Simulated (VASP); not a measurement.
Tm, 1 atom in the cell. The structure is cubic, space group Fm-3m (No. 225). The conventional cell has a = 5.151 Å, b = 5.151 Å, c = 5.151 Å, α = 90.00°, β = 90.00°, γ = 90.00°. Within 4.8 Å of Tm (site symmetry m-3m) lie 12 Tm at 3.64 Å. This isn't the form of Tm at room conditions, which is hcp.

```yaml
Program: VASP 6.6.1
Task: single point
Functional: PBE
Potentials_or_basis: VASP PAW PBE potentials, release 64 (Tm)
Cutoff: 520 eV
k_mesh: 15 × 15 × 15
Occupations: fermi-dirac, width 0.05 eV
Spin: collinear spin, ferromagnetic start
Starting_moments: "[2.0] μB"
Dipole_correction: no
Further_INCAR_settings: ALGO = Normal; EDIFF = 1e-07; NBANDS = 22
```

Potentials or basis: VASP PAW PBE potentials, release 64 (Tm).

The run is started by

```bash
$ cat potpaw_PBE.64/Tm/POTCAR > POTCAR
$ mpirun -np 1 vasp_std > vasp.out
```

Hardware: 1 thread of AMD EPYC 9R45 96-Core Processor (Zen 5) (shared host).

Problem. How long does it take, and how much memory?

Solution. Wall time 4.7 min on 1 thread of AMD EPYC 9R45 96-Core Processor (Zen 5), on a shared host, peak memory 0.26 GiB. Counts: scf iterations 28, k points 120.
